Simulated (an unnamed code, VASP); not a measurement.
# Cr: VASP beside the unnamed code

INCAR

```
SYSTEM = Cr
ALGO     = Normal         ! electronic algorithm
DIPOL    = 0.5 0.5 0.500
EDIFF    = 1E-6           ! SCF threshold, eV
ENCUT    = 520            ! plane-wave cutoff, eV
GGA      = PE             ! functional
IDIPOL   = 3            
ISIF     = 2              ! what is computed and relaxed
ISMEAR   = -1             ! smearing method
ISPIN    = 2              ! spin polarisation
LASPH    = .True.         ! aspherical terms in the spheres
LCHARG   = .True.         ! write CHGCAR
LDIPOL   = .True.       
LELF     = .True.         ! ELF
LMAXMIX  = 4              ! l up to which the mixer works
LORBIT   = 11             ! projections on sites
LREAL    = .False.        ! projectors in reciprocal space
LVACPOTAV= .True.       
LVHAR    = .True.       
LWAVE    = .False.        ! write WAVECAR
MAGMOM   = 2              ! initial moments
NBANDS   = 16             ! bands
NELM     = 150            ! most SCF steps
PREC     = Accurate       ! precision mode
SIGMA    = 0.08           ! smearing width, eV
```

KPOINTS

```
k-points
0
Gamma
  10 10 1
  0 0 0
```

The input POSCAR:

```
Cr
1.0
    4.0283716202      0.0000000000      0.0000000000
   -2.0141858101      3.4886721590      0.0000000000
    0.0000000000      0.0000000000      9.0000000000
Cr
1
Direct
    0.0000000000      0.0000000000      0.5000000000
```

Input for the unnamed code:

```yaml
crystal:
  lattice:
    - [4.0283716202, 0.0, 0.0]
    - [-2.0141858101, 3.488672159, 0.0]
    - [0.0, 0.0, 9.0]
  atoms:
    - { symbol: Cr, position: [0.0, 0.0, 0.5], spin: 2.0 }
magnetization:
  spin_polarized: true
kpoints:
  mp_grid: { grid: [10, 10, 1] }
scf:
  occupations: { method: fermi_dirac, width: 0.08 }
hamiltonian:
  xc: pbe
  pseudopotentials: { kind: paw }
output:
  forces: true
  stress: true
  eigenvalues: true
efield:
  axis: 3
  amplitude: 0
  dipole_correction: true
```

Alike in both runs: task single point; functional PBE; k mesh 10 × 10 × 1; occupations fermi-dirac, width 0.08 eV; collinear spin.

|  | VASP | unnamed code |
| --- | --- | --- |
| version | VASP 6.6.1 | unnamed code |
| potentials or method | VASP PAW PBE potentials, release 64 (Cr_pv) | PAW with the unnamed code's default frozen-core files, scalar-relativistic |
| plane-wave cutoff (eV) | 520 | 420 |
| valence electrons in the cell | 12 | 14 |

The unnamed code gave:

```
net moment per atom (μB)                                      : 5.23
size of the moment on the site where the two differ most (μB) : 4.90
```

Task: Estimate VASP's values.

Result: net moment per atom (μB): 5.23; size of the moment on the site where the two differ most (μB): 4.33.

Site moments also hang on the region over which each program counts them. VASP's potentials hold 12 valence electrons a cell and the unnamed code's 14, so a difference there can come from the potentials and not from the codes. The unnamed code's warnings: vacuum density over bound.

Run times:

- unnamed code: 2.5 s of wall time on 2 threads of an Arm Neoverse V2, started by `dft run input.yaml --threads 2 --pin off --max-ram 6144MiB --backend cpu --events-out ev --progress --plain --runs-dir out`.

Each time is that of a single run on a host shared with other jobs, which can slow it. A time includes anything else that the run computed. The unnamed code was a development build.
